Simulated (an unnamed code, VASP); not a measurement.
## CsBr: VASP beside the unnamed code

Contents of INCAR:

```
SYSTEM = CsBr
PREC = Accurate
ENCUT = 500
EDIFF = 1E-6
ISMEAR = -1
SIGMA = 0.05
LREAL = .False.
LASPH = .True.
NELM = 120
ALGO = Normal
ISIF = 2
LWAVE = .False.
LCHARG = .False.
GGA = PS
NBANDS = 15
GGA_COMPAT = .False.
```

File KPOINTS:

```
Automatic mesh
0
Gamma
  6 6 6
  0 0 0
```

Contents of POSCAR:

```
CsBr
1.0
    4.2965903236      0.0000000000      0.0000000000
    0.0000000000      4.2965903236      0.0000000000
    0.0000000000      0.0000000000      4.2965903236
Cs Br
1 1
Direct
    0.0000000000      0.0000000000      0.0000000000
    0.5000000000      0.5000000000      0.5000000000
```

File input.yaml:

```yaml
crystal:
  lattice:
    - [4.2965903236, 0.0, 0.0]
    - [0.0, 4.2965903236, 0.0]
    - [0.0, 0.0, 4.2965903236]
  atoms:
    - { symbol: Cs, position: [0.0, 0.0, 0.0] }
    - { symbol: Br, position: [0.5, 0.5, 0.5] }
kpoints:
  mp_grid: { grid: [6, 6, 6] }
scf:
  occupations: { method: fermi_dirac, width: 0.05 }
hamiltonian:
  xc: pbesol
  pseudopotentials: { kind: all_electron, lapw: { basis_error: 0.0005 } }
output:
  forces: true
  stress: true
  eigenvalues: true
```

Change from the starting cell: volume scaled by 0.98.

Alike in both runs: task single point; functional PBEsol; k mesh 6 × 6 × 6; occupations fermi-dirac, width 0.05 eV; no spin polarisation.

|  | VASP | unnamed code |
| --- | --- | --- |
| version | VASP 6.6.1 | unnamed code |
| potentials or method | VASP PAW PBE potentials, release 64 (Cs_sv, Br), cutoff 500 eV | all-electron LAPW, scalar-relativistic |

```csv
,VASP,unnamed code,unnamed code less VASP
gap on the k mesh at the Fermi level (eV),4.30,4.31,+0.012
least direct gap on the mesh (eV),4.30,4.31,+0.010
pressure (GPa),-0.5,-0.5,-0.05
```

VASP's potentials were made for PBE, not for PBEsol. The unnamed code ran all-electron here, and VASP with PAW potentials.

Neither program's run includes spin-orbit coupling.

Cost of the runs:

|  | VASP | unnamed code |
| --- | --- | --- |
| wall time | not given | 8.3 s |
| run on | 1 core | 1 thread |
| processor | Intel Xeon 6975P-C (Granite Rapids) | Arm Neoverse N1 |
| launch command | `mpirun -np 1 vasp_std > vasp.out` | `dft run input.yaml --threads 1 --pin off --max-ram 3072MiB --backend cpu --events-out ev --progress --plain --runs-dir out` |

Each time is that of a single run on a host shared with other jobs, which can slow it. A run may also have computed things that aren't shown. The unnamed code was a development build.
